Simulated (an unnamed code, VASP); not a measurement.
Given: the input of a run of the unnamed code on Pd3I.

Contents of input.yaml:

```yaml
crystal:
  lattice:
    - [-2.1890567295, 2.1890567295, 3.9519275346]
    - [2.1890567295, -2.1890567295, 3.9519275346]
    - [2.1890567295, 2.1890567295, -3.9519275346]
  atoms:
    - { symbol: I, position: [0.0, 0.0, 0.0] }
    - { symbol: Pd, position: [0.5, 0.5, 0.0] }
    - { symbol: Pd, position: [0.25, 0.75, 0.5] }
    - { symbol: Pd, position: [0.75, 0.25, 0.5] }
hamiltonian:
  xc: pbe
  pseudopotentials: { kind: paw }
kpoints:
  mp_grid: { grid: [9, 9, 9] }
scf:
  occupations: { method: fermi_dirac, width: 0.05 }
output:
  forces: true
  stress: true
  eigenvalues: true
```

Potentials or basis: unnamed-code PAW.

Launch:

```console
$ dft run input.yaml --threads 2 --pin off --max-ram 5120MiB --backend cpu --events-out ev --progress --plain --runs-dir out
```

Q: Set up the same calculation for VASP 6.6.1. Potentials there: VASP PAW PBE potentials, release 64 (I, Pd).

A: As run (the cutoff follows the program's own potentials):

Contents of INCAR:

```
SYSTEM = Pd3I
PREC = Accurate
ENCUT = 520
EDIFF = 1E-6
ISMEAR = -1
SIGMA = 0.05
LREAL = .False.
LASPH = .True.
NELM = 60
ALGO = Normal
ISIF = 2
LWAVE = .False.
LCHARG = .False.
GGA = PE
NBANDS = 26
```

File KPOINTS:

```
regular mesh
0
Gamma
  9 9 9
  0 0 0
```

Contents of POSCAR:

```
Pd3I
1.0
   -2.1890567295      2.1890567295      3.9519275346
    2.1890567295     -2.1890567295      3.9519275346
    2.1890567295      2.1890567295     -3.9519275346
I Pd
1 3
Direct
    0.0000000000      0.0000000000      0.0000000000
    0.5000000000      0.5000000000      0.0000000000
    0.2500000000      0.7500000000      0.5000000000
    0.7500000000      0.2500000000      0.5000000000
```

Potentials or basis: VASP PAW PBE potentials, release 64 (I, Pd).

Run with:

```sh
$ cat potpaw_PBE.64/I/POTCAR potpaw_PBE.64/Pd/POTCAR > POTCAR
$ mpirun -np 1 vasp_std > vasp.out
```

Both were run:

|  | VASP | unnamed code | unnamed code less VASP |
| --- | --- | --- | --- |
| gap on the k mesh at the Fermi level (eV) | none | none | - |
| pressure (GPa) | -5.9 | -5.8 | +0.15 |
| traceless stress, the component that is largest in VASP (GPa) | -0.27 | -0.27 | +0.007 |

A gap of «none» marks a metal or a gap that the smearing closes. VASP's potentials hold 37 valence electrons a cell and the unnamed code's 71, so a difference there can come from the potentials and not from the codes.

Spin-orbit coupling is off throughout.

Cost of the runs:

- unnamed code: 5.5 s of wall time on 2 threads of an Arm Neoverse V2, started by `dft run input.yaml --threads 2 --pin off --max-ram 5120MiB --backend cpu --events-out ev --progress --plain --runs-dir out`.

Each time is that of a single run on a host shared with other jobs, which can slow it. A time includes anything else that the run computed. The unnamed code was a development build.
